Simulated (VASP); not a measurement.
Input of a VASP 6.6.1 run:

INCAR

```
PREC = Accurate
ENCUT = 600
EDIFF = 1E-7
ISMEAR = 0
SIGMA = 0.1
LREAL = False
LASPH = True
NELM = 200
ALGO = Normal
ISIF = 3
LWAVE = False
LCHARG = False
GGA = PE
IBRION = 2
NSW = 90
EDIFFG = -0.04
GGA_COMPAT = False
NELMIN = 4
LMAXMIX = 6
```

The input KPOINTS:

```
Automatic mesh
0
Gamma
  6 4 4
```

The input POSCAR:

```
Tm3F
1.0
    3.1903175300      0.0000000000      0.0000000000
    0.0000000000      4.4603167300      0.0000000000
    0.0000000000      0.0000000000      6.2520213900
Tm F
3 1
Direct
    0.0000000000      0.0000000000      0.5000000000
    0.5000000000      0.5000000000      0.7539245500
    0.5000000000      0.5000000000      0.2460754500
    0.0000000000      0.0000000000      0.0000000000
```

Potentials or basis: VASP PAW PBE potentials, release 64 (Tm_3, F), 4f in core.

Run with:

```console
$ cat potpaw_PBE.64/Tm_3/POTCAR potpaw_PBE.64/F/POTCAR > POTCAR
$ mpirun -np 1 vasp_std > vasp.out
```

**Question.** Estimate the space group after relaxing (to 0.1 Å).

**Answer.** P4/mmm (No. 123).

**Question.** Estimate the band gap on the k mesh.

**Answer.** Zero (bands 17 and 18 overlap by 0.84 eV).

**Question.** Estimate the relaxed volume.

**Answer.** 23.43 Å³/atom.

**Question.** What does it give for the relaxed cell?

**Answer.** a = 3.330 Å, b = 3.337 Å, c = 8.437 Å, α = 90.00°, β = 90.00°, γ = 90.00°.

Final structure:
```yaml
crystal:
  lattice:
    - [3.32960, 0.00000, 0.00000]
    - [0.00000, 3.33670, 0.00000]
    - [0.00000, 0.00000, 8.43674]
  atoms:
    - { symbol: Tm, position: [0.00000, 0.00000, 0.50000] }
    - { symbol: Tm, position: [0.50000, 0.50000, 0.79151] }
    - { symbol: Tm, position: [0.50000, 0.50000, 0.20849] }
    - { symbol: F, position: [0.00000, 0.00000, 0.00000] }
```

Caveat: a cell axis changed by over 15 % at a fixed basis, so the end point is rough; spin-orbit coupling is left out, which moves the levels of the heavy elements; the 4f electrons are frozen in the core, so they carry no moment and show no levels; the run has no spin polarisation. With open d or f shells a metallic result of PBE can be an artefact of self-interaction; +U or a hybrid may open a gap.

Time and hardware: the PBE cell relaxation behind this (4 atoms in its input) took 19 min (wall time) on one MPI rank of AMD EPYC 9R45 (Zen 5). The host was shared with other jobs.
